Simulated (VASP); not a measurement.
# SnO2 in VASP: a series of runs

SnO2 is run at these levels: LDA, HSE06; tasks: single point.

Program: VASP 6.6.1. These are calculated values, not measurements. Logs are shortened: lines on timing, memory, paths and dates and some standing lists are left out, and cuts for length are marked.

### 1 The cell of the first run

The cell holds a slab with vacuum, 3 atoms: a = 3.189 Å, b = 3.189 Å, c = 28.534 Å, α = 90.00°, β = 90.00°, γ = 120.00°.

### 2 Single point, LDA

File INCAR:

```
SYSTEM = SnO2
PREC     = Accurate       ! precision mode
ENCUT    = 1000           ! plane-wave cutoff, eV
EDIFF    = 1E-6           ! SCF threshold, eV
ISMEAR   = 0              ! smearing method
SIGMA    = 0.01           ! smearing width, eV
LREAL    = .False.        ! projectors in reciprocal space
LASPH    = .True.         ! aspherical terms in the spheres
NELM     = 120            ! most SCF steps
ALGO     = Normal         ! electronic algorithm
ISIF     = 2              ! what is computed and relaxed
LWAVE    = .False.        ! write WAVECAR
LCHARG   = .False.        ! write CHGCAR
LDIPOL   = .True.       
IDIPOL   = 3            
DIPOL    = 0.5 0.5 0.315
GGA      = CA             ! functional
NBANDS   = 20             ! bands
GGA_COMPAT= .False.      
NELMDL   = -8
```

File KPOINTS:

```
regular mesh
0
Gamma
  12 12 1
  0 0 0
```

File POSCAR:

```
SnO2
1.0
    3.1889329045      0.0000000000      0.0000000000
   -1.5944664522      2.7616969063      0.0000000000
    0.0000000000      0.0000000000     28.5336526072
Sn O
1 2
Direct
    0.0000000000      0.0000000000      0.3154170314
    0.3333333333      0.6666666667      0.3501534818
    0.6666666667      0.3333333333      0.2806805809
```

Potentials or basis: VASP PAW LDA potentials, release 64 (Sn_d, O_h).

Command:

```console
> cat potpaw_LDA.64/Sn_d/POTCAR potpaw_LDA.64/O_h/POTCAR > POTCAR
> mpirun -np 1 vasp_std > vasp.out
```

OUTCAR:

```text
SYSTEM = SnO2
   PREC = Accurate
   ENCUT = 1000
   EDIFF = 1E-6
   ISMEAR = 0
   LREAL = .False.
   LASPH = .True.
   NELM = 120
   ISIF = 2
   GGA = CA
   NELMDL = -8

 ion  position               nearest neighbor table
   1  0.000  0.000  0.315-   2 2.09   2 2.09   2 2.09   3 2.09   3 2.09   3 2.09
   2  0.333  0.667  0.350-   1 2.09   1 2.09   1 2.09
   3  0.667  0.333  0.281-   1 2.09   1 2.09   1 2.09

  LATTYP: Found a hexagonal cell.
 ALAT       =     3.1889329045
 C/A-ratio  =     8.9477118088

  Lattice vectors:

 A1 = (   3.1889329045,   0.0000000000,   0.0000000000)
 A2 = (  -1.5944664522,   2.7616969063,   0.0000000000)
 A3 = (   0.0000000000,   0.0000000000,  28.5336526072)

Analysis of symmetry for initial positions (statically):
=====================================================================
 Subroutine PRICEL returns:
 Original cell was already a primitive cell.

 Routine SETGRP: Setting up the symmetry group for a
 hexagonal supercell.

 Subroutine GETGRP returns: Found 12 space group operations
 (whereof  6 operations were pure point group operations)
 out of a pool of 24 trial point group operations.

The static configuration has the point symmetry C_3v.
 The point group associated with its full space group is D_3d.

Analysis of symmetry for dynamics (positions and initial velocities):
=====================================================================
 Subroutine PRICEL returns:
 Original cell was already a primitive cell.

 Routine SETGRP: Setting up the symmetry group for a
 hexagonal supercell.

 Subroutine GETGRP returns: Found 12 space group operations
 (whereof  6 operations were pure point group operations)
 out of a pool of 24 trial point group operations.

The dynamic configuration has the point symmetry C_3v.
 The point group associated with its full space group is D_3d.

 Subroutine INISYM returns: Found 12 space group operations
 (whereof  6 operations are pure point group operations),
 and found     1 'primitive' translations

----------------------------------------------------------------------------------------

                                     Primitive cell

  volume of cell :     251.2921

  direct lattice vectors                    reciprocal lattice vectors
     3.188932905  0.000000000  0.000000000     0.313584522  0.181048108  0.000000000
    -1.594466452  2.761696906  0.000000000     0.000000000  0.362096216  0.000000000
     0.000000000  0.000000000 28.533652607     0.000000000  0.000000000  0.035046337

  length of vectors
     3.188932905  3.188932905 28.533652607     0.362096216  0.362096216  0.035046337

[... 84 lines left out ...]
   POTIM  = 0.5000    time-step for ionic-motion
   TEBEG  =    0.0;   TEEND  =   0.0 temperature during run
   PSTRESS=    0.0 pullay stress
   NELECT =      26.0000    total number of electrons
   NUPDOWN=      -1.0000    fix difference up-down
   EMIN   =  10.00;   EMAX   =-10.00  energy-range for DOS
   EFERMI =   0.00;   METHOD = LEGACY
   ISMEAR =     0;   SIGMA  =   0.01  broadening in eV -4-tet -1-fermi 0-gaus
   EFERMI_NEDOS =   21; number of points for ismear=-14 and -15
   IALGO  =     38    algorithm
   IMIX   =      4    mixing-type and parameters
     AMIX     =   0.40;   BMIX     =  1.00
     AMIX_MAG =   1.60;   BMIX_MAG =  1.00
  volume/ion in A,a.u.               =      83.76       565.27
  Fermi-wavevector in a.u.,A,eV,Ry     =   0.768552  1.452352  8.036574  0.590672
  Thomas-Fermi vector in A             =   1.869349
   LORBIT       =      0    0 simple, 1 ext, 2 COOP (PROOUT), +10 PAW based schemes
   GGA     = CA    functional components
   LHFCALC =     F    Hartree Fock is set to
   AEXX    =    0.0000 exact exchange contribution
   IVDW    =     0    specifies the selected vdW correction
   LEPSILON=     F    determine dielectric tensor
   LRPA    =     F    only Hartree local field effects (RPA)
 non-spin polarized calculation
 Gauss-broadening in eV      SIGMA  =   0.01
  energy-cutoff  :     1000.00
  volume of cell :      251.29
 maximum number of plane-waves:     18138
 NGX is ok and might be reduce to    36
   NGX = 17   NGY = 17   NGZ =147

 dipolmoment           0.000000      0.000000     -0.000008 electrons x Angstroem

 number of electron      26.0000001 magnetization

 dipolmoment           0.000000      0.000000      0.000001 electrons x Angstroem

 Free energy of the ion-electron system (eV)
  ---------------------------------------------------
  ext. energy  EPLUGINS =         0.00000000
  ---------------------------------------------------
  free energy    TOTEN  =       -20.43806010 eV

  energy without entropy =      -20.43806010  energy(sigma->0) =      -20.43806010

 E-fermi :  -6.5430     XC(G=0):  -2.0639

 val. band max:       -6.5929227167   @ k =   0.2500   0.2500   0.0000
 cond. band min:      -3.8210213484   @ k =   0.0000   0.0000   0.0000
 fundamental gap:      2.7719013683
 Fermi energy:        -6.5430105420

 k-point     1 :       0.0000    0.0000    0.0000
  band No.  band energies     occupation
      1     -26.3784      2.00000
      2     -26.1052      2.00000
      3     -26.1052      2.00000
      4     -25.8624      2.00000
      5     -25.8624      2.00000
      6     -24.3337      2.00000
[... 426 lines left out ...]
     19       6.2490      0.00000
     20       6.2490      0.00000

------------------------ aborting loop because EDIFF is reached ----------------------------------------

 vacuum level on the upper side and lower side of the slab       (xc-potential included)        -0.008        -0.008

  FORCE on cell =-STRESS in cart. coord.  units (eV):
  Direction    XX          YY          ZZ          XY          YZ          ZX
  --------------------------------------------------------------------------------------
  -------------------------------------------------------------------------------------
  Total       -0.5058651     -0.5058651     -0.1250262     -0.0000000     -0.0000000      0.0000000
  in kB       -3.2252735     -3.2252735     -0.7971367     -0.0000000     -0.0000000      0.0000000
  external PRESSURE =      -2.4158946 kB  Pullay stress =       0.0000000 kB

 VOLUME and BASIS-vectors are now :
 -----------------------------------------------------------------------------
  energy-cutoff  :     1000.00
  volume of cell :      251.29
      direct lattice vectors                 reciprocal lattice vectors
     3.188932905  0.000000000  0.000000000     0.313584522  0.181048108  0.000000000
    -1.594466452  2.761696906  0.000000000     0.000000000  0.362096216  0.000000000
     0.000000000  0.000000000 28.533652607     0.000000000  0.000000000  0.035046337

 POSITION                                       TOTAL-FORCE (eV/Angst)
 -----------------------------------------------------------------------------------
      0.00000      0.00000      9.00000        -0.000000      0.000000      0.000000
     -0.00000      1.84113      9.99116         0.000000     -0.000000     -0.065423
      1.59447      0.92057      8.00884        -0.000000      0.000000      0.065423
 -----------------------------------------------------------------------------------
    total drift:                                0.000000      0.000000      0.000001

  FREE ENERGIE OF THE ION-ELECTRON SYSTEM (eV)
  ---------------------------------------------------
  free  energy   TOTEN  =       -20.4380600991 eV

  energy  without entropy=      -20.4380600991  energy(sigma->0) =      -20.43806010

 vacuum level on the upper side and lower side of the slab         2.035         2.035
```

OSZICAR:

```text
N       E                     dE             d eps       ncg     rms          rms(c)
DAV:   1     0.318437861282E+03    0.31844E+03   -0.14934E+04   760   0.172E+03
DAV:   2     0.619733067025E+02   -0.25646E+03   -0.24381E+03  1000   0.316E+02
DAV:   3    -0.195391760658E+02   -0.81512E+02   -0.79226E+02  1228   0.162E+02
DAV:   4    -0.233332247739E+02   -0.37940E+01   -0.37853E+01   948   0.413E+01
[... 15 lines left out ...]
DAV:  20    -0.204380508532E+02   -0.20792E-04   -0.63686E-07   784   0.317E-03    0.657E-04
DAV:  21    -0.204380557002E+02   -0.48469E-05   -0.88840E-08   872   0.183E-03    0.223E-04
DAV:  22    -0.204380580705E+02   -0.23703E-05   -0.20028E-08   856   0.820E-04    0.117E-04
DAV:  23    -0.204380596117E+02   -0.15412E-05   -0.48747E-09   820   0.576E-04    0.121E-04
DAV:  24    -0.204380600991E+02   -0.48745E-06    0.10769E-08   860   0.435E-04
   1 F= -.20438060E+02 E0= -.20438060E+02  d E =-.356419E-14
```

stdout:

```text
POSCAR found type information on POSCAR SnO
 POSCAR found :  2 types and       3 ions
 scaLAPACK will be used
 LDA part: xc-table for (Slater(with rela. corr.)+CA(PZ))
 , standard interpolation
 POSCAR, INCAR and KPOINTS ok, starting setup
 FFT: planning ... GRIDC
 FFT: planning ... GRID_SOFT
 FFT: planning ... GRID
 WAVECAR not read
 entering main loop
```

It took 4 min on 1 thread of Intel Xeon 6975P-C (Granite Rapids), shared host; peak memory 0.67 GiB.

What came out:

| Quantity | Value |
| --- | --- |
| Free energy | -20.4381 eV |
| Largest force | 0.065 eV/Å |
| Band gap on the k mesh | 2.77 eV (least direct gap 3.45 eV) |

Forces in eV/Å, atoms in the order of the input:
```
Sn   0.000  0.000  0.000
O    0.000  0.000 -0.065
O    0.000  0.000  0.065
```

Caveat: spin-orbit coupling is left out, which moves the levels of the heavy elements.

### 3 Single point, HSE06

POSCAR is that of step 2.

File INCAR.step1:

```
SYSTEM = SnO2
PREC = Accurate ; ENCUT = 520
EDIFF = 1E-5 ; ISMEAR = 0
SIGMA = 0.01 ; LREAL = .False.
LASPH = .True. ; NELM = 100
ALGO = Normal ; ISIF = 2
LWAVE = .True. ; LCHARG = .False.
LDIPOL = .True. ; IDIPOL = 3
DIPOL = 0.5 0.5 0.315 ; NBANDS = 20
GGA = PE
```

File INCAR.step2:

```
SYSTEM = SnO2
PREC = Accurate ; ENCUT = 520
EDIFF = 1E-7 ; ISMEAR = 0
SIGMA = 0.01 ; LREAL = .False.
LASPH = .True. ; NELM = 100
ALGO = Normal ; ISIF = 2
LWAVE = .False. ; LCHARG = .False.
LDIPOL = .True. ; IDIPOL = 3
DIPOL = 0.5 0.5 0.315 ; GGA = PE
LHFCALC = .True. ; HFSCREEN = 0.2079
PRECFOCK = Normal ; NBANDS = 20
ISTART = 1
```

File KPOINTS:

```
Automatic mesh
0
Gamma
  6 6 1
  0 0 0
```

Potentials or basis: VASP PAW PBE potentials, release 64 (Sn_d, O).

Command:

```console
> cat potpaw_PBE.64/Sn_d/POTCAR potpaw_PBE.64/O/POTCAR > POTCAR
> cp INCAR.step1 INCAR
> mpirun -np 1 vasp_std > vasp.out
> cp INCAR.step2 INCAR
> mpirun -np 1 vasp_std > vasp.out
```

OUTCAR:

```text
SYSTEM = SnO2
   PREC = Accurate
   ENCUT = 520
   EDIFF = 1E-7
   ISMEAR = 0
   LREAL = .False.
   LASPH = .True.
   NELM = 100
   ISIF = 2
   GGA = PE
   LHFCALC = .True.
   HFSCREEN = 0.2079
   PRECFOCK = Normal
   ISTART = 1

 ion  position               nearest neighbor table
   1  0.000  0.000  0.315-   2 2.09   2 2.09   2 2.09   3 2.09   3 2.09   3 2.09
   2  0.333  0.667  0.350-   1 2.09   1 2.09   1 2.09
   3  0.667  0.333  0.281-   1 2.09   1 2.09   1 2.09

  LATTYP: Found a hexagonal cell.
 ALAT       =     3.1889329045
 C/A-ratio  =     8.9477118088

  Lattice vectors:

 A1 = (   3.1889329045,   0.0000000000,   0.0000000000)
 A2 = (  -1.5944664522,   2.7616969063,   0.0000000000)
 A3 = (   0.0000000000,   0.0000000000,  28.5336526072)

Analysis of symmetry for initial positions (statically):
=====================================================================
 Subroutine PRICEL returns:
 Original cell was already a primitive cell.

 Routine SETGRP: Setting up the symmetry group for a
 hexagonal supercell.
[... 163 lines left out ...]

 E-fermi :  -7.5019     XC(G=0):  -1.7048

 val. band max:       -7.6173189957   @ k =   0.3333   0.1667   0.0000
 cond. band min:      -3.1449130404   @ k =   0.0000   0.0000   0.0000
 fundamental gap:      4.4724059553
 Fermi energy:        -7.5018808023

 k-point     1 :       0.0000    0.0000    0.0000
  band No.  band energies     occupation
      1     -28.8758      2.00000
      2     -28.5448      2.00000
      3     -28.5448      2.00000
      4     -28.2825      2.00000
      5     -28.2825      2.00000
      6     -26.9750      2.00000
[... 150 lines left out ...]
     19       6.9962      0.00000
     20       6.9963      0.00000

------------------------ aborting loop because EDIFF is reached ----------------------------------------

 vacuum level on the upper side and lower side of the slab       (xc-potential included)        -0.056        -0.056

  FORCE on cell =-STRESS in cart. coord.  units (eV):
  Direction    XX          YY          ZZ          XY          YZ          ZX
  --------------------------------------------------------------------------------------
  -------------------------------------------------------------------------------------
  Total       -0.2445886     -0.2445886     -0.3475203     -0.0000000      0.0000000      0.0000000
  in kB       -1.5594377     -1.5594377     -2.2157052     -0.0000000      0.0000000      0.0000000
  external PRESSURE =      -1.7781935 kB  Pullay stress =       0.0000000 kB

 VOLUME and BASIS-vectors are now :
 -----------------------------------------------------------------------------
  energy-cutoff  :      520.00
  volume of cell :      251.29
      direct lattice vectors                 reciprocal lattice vectors
     3.188932905  0.000000000  0.000000000     0.313584522  0.181048108  0.000000000
    -1.594466452  2.761696906  0.000000000     0.000000000  0.362096216  0.000000000
     0.000000000  0.000000000 28.533652607     0.000000000  0.000000000  0.035046337

 POSITION                                       TOTAL-FORCE (eV/Angst)
 -----------------------------------------------------------------------------------
      0.00000      0.00000      9.00000         0.000000      0.000000     -0.000000
     -0.00000      1.84113      9.99116         0.000000     -0.000000     -0.149831
      1.59447      0.92057      8.00884        -0.000000      0.000000      0.149831
 -----------------------------------------------------------------------------------
    total drift:                                0.000002      0.000000     -0.000196

  FREE ENERGIE OF THE ION-ELECTRON SYSTEM (eV)
  ---------------------------------------------------
  free  energy   TOTEN  =       -23.0649788857 eV

  energy  without entropy=      -23.0649788857  energy(sigma->0) =      -23.06497889

 vacuum level on the upper side and lower side of the slab         1.914         1.914
```

OSZICAR.step1:

```text
N       E                     dE             d eps       ncg     rms          rms(c)
DAV:   1     0.238639067597E+03    0.23864E+03   -0.11831E+04   328   0.108E+03
DAV:   2     0.170868866303E+02   -0.22155E+03   -0.21183E+03   368   0.259E+02
DAV:   3    -0.203734146852E+02   -0.37460E+02   -0.37339E+02   392   0.126E+02
DAV:   4    -0.211959906330E+02   -0.82258E+00   -0.82216E+00   380   0.220E+01
DAV:   5    -0.212084729229E+02   -0.12482E-01   -0.12482E-01   380   0.258E+00    0.110E+01
DAV:   6    -0.181488455924E+02    0.30596E+01   -0.14064E+01   432   0.562E+01    0.453E+00
DAV:   7    -0.181611590826E+02   -0.12313E-01   -0.74726E-01   292   0.645E+00    0.228E+00
DAV:   8    -0.181421015306E+02    0.19058E-01   -0.71777E-02   340   0.282E+00    0.728E-01
DAV:   9    -0.181393658560E+02    0.27357E-02   -0.13829E-02   420   0.184E+00    0.972E-02
DAV:  10    -0.181398249835E+02   -0.45913E-03   -0.19035E-03   340   0.378E-01    0.382E-02
DAV:  11    -0.181398867031E+02   -0.61720E-04   -0.13273E-04   372   0.994E-02    0.161E-02
DAV:  12    -0.181399576682E+02   -0.70965E-04   -0.13163E-05   292   0.281E-02    0.943E-03
DAV:  13    -0.181401043761E+02   -0.14671E-03   -0.23637E-05   296   0.556E-02    0.831E-03
DAV:  14    -0.181402047643E+02   -0.10039E-03   -0.30661E-05   292   0.244E-02    0.547E-03
DAV:  15    -0.181402393638E+02   -0.34599E-04   -0.27040E-06   288   0.142E-02    0.116E-03
DAV:  16    -0.181402715244E+02   -0.32161E-04   -0.97894E-07   280   0.552E-03    0.125E-03
DAV:  17    -0.181402908156E+02   -0.19291E-04   -0.53098E-07   280   0.394E-03    0.100E-03
DAV:  18    -0.181403006735E+02   -0.98578E-05   -0.34296E-07   288   0.418E-03
   1 F= -.18140301E+02 E0= -.18140301E+02  d E =-.866245E-21
```

Run time: 50 min. Hardware: 1 thread of Intel Xeon 8259CL, shared host; peak memory 0.5 GiB.

Results:

| Item | Value |
| --- | --- |
| Free energy | -23.0650 eV |
| Largest force | 0.150 eV/Å |
| Band gap on the k mesh | 4.47 eV (least direct gap 5.07 eV) |

Forces in eV/Å, atoms in the order of the input:
```
Sn   0.000  0.000  0.000
O    0.000  0.000 -0.150
O    0.000  0.000  0.150
```

Levels at points of the mesh, in eV from the valence-band top:
| k point | band 11 | band 12 | band 13 | band 14 | band 15 | band 16 |
| --- | --- | --- | --- | --- | --- | --- |
| (0.00, 0.00, 0.00) | -0.62 | -0.60 | -0.60 | 4.47 | 7.68 | 9.42 |
| (0.50, 0.00, 0.00) | -1.23 | -0.19 | -0.13 | 7.70 | 9.52 | 12.71 |

Caveat: the PAW data sets were made with another functional, which shifts forces and pressure a little; spin-orbit coupling is left out, which moves the levels of the heavy elements.
